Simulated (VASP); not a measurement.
Set up this calculation in VASP 6.6.1, as the native input.

| Quantity | Value |
| --- | --- |
| Task | single point |
| Functional | PBE |
| Potentials or basis | VASP PAW PBE potentials, release 64 (Mn_pv, S) |
| Cutoff | 500 eV |
| k mesh | 6 × 6 × 6 |
| Occupations | gaussian, width 0.1 eV |
| Spin | no spin polarisation |
| Dipole correction | no |
| Further INCAR settings | ALGO = Normal; EDIFF = 1e-06; NBANDS = 16 |

The structure of MnS lies in POSCAR:

```
MnS
1.0
    0.0000000000      2.3456649953      2.3456649953
    2.3456649953      0.0000000000      2.3456649953
    2.3456649953      2.3456649953      0.0000000000
Mn S
1 1
Direct
    0.0000000000      0.0000000000      0.0000000000
    0.5000000000      0.5000000000      0.5000000000
```

These files were run (other wordings do the same):

INCAR

```
SYSTEM = MnS
  PREC = Accurate
  ENCUT = 500
  EDIFF = 1E-6
  ISMEAR = 0
  SIGMA = 0.1
  LREAL = .False.
  LASPH = .True.
  NELM = 120
  ALGO = Normal
  ISIF = 2
  LWAVE = .False.
  LCHARG = .False.
  GGA = PE
  NBANDS = 16
  GGA_COMPAT = .False.
```

KPOINTS

```
Automatic mesh
0
Gamma
  6 6 6
  0 0 0
```

Potentials or basis: VASP PAW PBE potentials, release 64 (Mn_pv, S).

Command:

```console
$ cat potpaw_PBE.64/Mn_pv/POTCAR potpaw_PBE.64/S/POTCAR > POTCAR
$ mpirun -np 1 vasp_std > vasp.out
```

It gave:

```
Pressure               : 0.1 GPa
Band gap on the k mesh : zero (an odd number of electrons rules out a gap without spin polarisation)
```

Caveat: the k points lie up to 0.39 Å⁻¹ apart, too coarse for converged energies and pressures of a metal; an odd number of electrons without spin polarisation forces a metal; a magnetic or distorted state may lie lower; the run has no spin polarisation; semilocal functionals often make such compounds metallic where correlation or magnetic order opens a gap, which also shifts bond lengths.

Run time: 3.8 s on 1 thread of Intel Xeon 8481C, with other jobs on the host, peak memory 0.14 GiB.
